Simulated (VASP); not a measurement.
Ti2AlC:

```xyz
8
Lattice="3.0574 0.0000 0.0000 -1.5287 2.6478 0.0000 0.0000 0.0000 13.6860" Properties=species:S:1:pos:R:3 pbc="T T T"
Ti    0.0000    1.7652    1.1498
Ti    1.5287    0.8826    7.9928
Ti    1.5287    0.8826   12.5362
Ti    0.0000    1.7652    5.6932
Al    0.0000    1.7652   10.2645
Al    1.5287    0.8826    3.4215
C     0.0000    0.0000    0.0000
C     0.0000    0.0000    6.8430
```

* Program: VASP 6.6.1
* Task: relaxation of cell and atoms
* Functional: PBEsol
* Dispersion: D3(BJ)
* Potentials or basis: VASP PAW PBE potentials, release 64 (Ti_sv, Al, C)
* Cutoff: 600 eV
* k mesh: 10 × 10 × 2
* Occupations: methfessel-paxton, width 0.1 eV
* Spin: no spin polarisation

At the start: pressure -8.0 GPa; volume 13.85 Å³/atom.

Where does the relaxation end?

Over 5 steps the energy falls by 17.6 meV/atom and the volume is 13.16 Å³/atom (-5.0 %); space group P6_3/mmc (No. 194, to 0.1 Å) before and after.

Step by step:
```csv
step,energy change (eV),largest force (eV/Å),pressure (GPa),volume (Å³)
1,0.0000,0.3260,-8.05,110.80
2,0.0962,1.1972,11.94,100.01
3,-0.1326,0.2699,-0.38,105.96
4,-0.1326,0.2834,-0.20,105.86
5,-0.1405,0.0250,0.03,105.28
```

Final structure:
```
Ti Al C
1.0
     3.00201    0.00000    0.00000
    -1.50101    2.59982    0.00000
     0.00000    0.00000   13.48984
Ti Al C
4 2 2
Direct
  0.33333 0.66667 0.08438
  0.66667 0.33333 0.58438
  0.66667 0.33333 0.91562
  0.33333 0.66667 0.41562
  0.33333 0.66667 0.75000
  0.66667 0.33333 0.25000
  0.00000 0.00000 0.00000
  0.00000 0.00000 0.50000
```

Caveat: the PAW data sets were made with another functional, which shifts forces and pressure a little.

Timing: the PBEsol+D3(BJ) cell relaxation behind this (8 atoms in its input) took 6.4 min of wall time on one MPI rank of Intel Xeon Platinum 8488C (Sapphire Rapids). Launch command: `mpirun -np 1 vasp_std > vasp.out`. The host was shared with other jobs, which can slow a run.
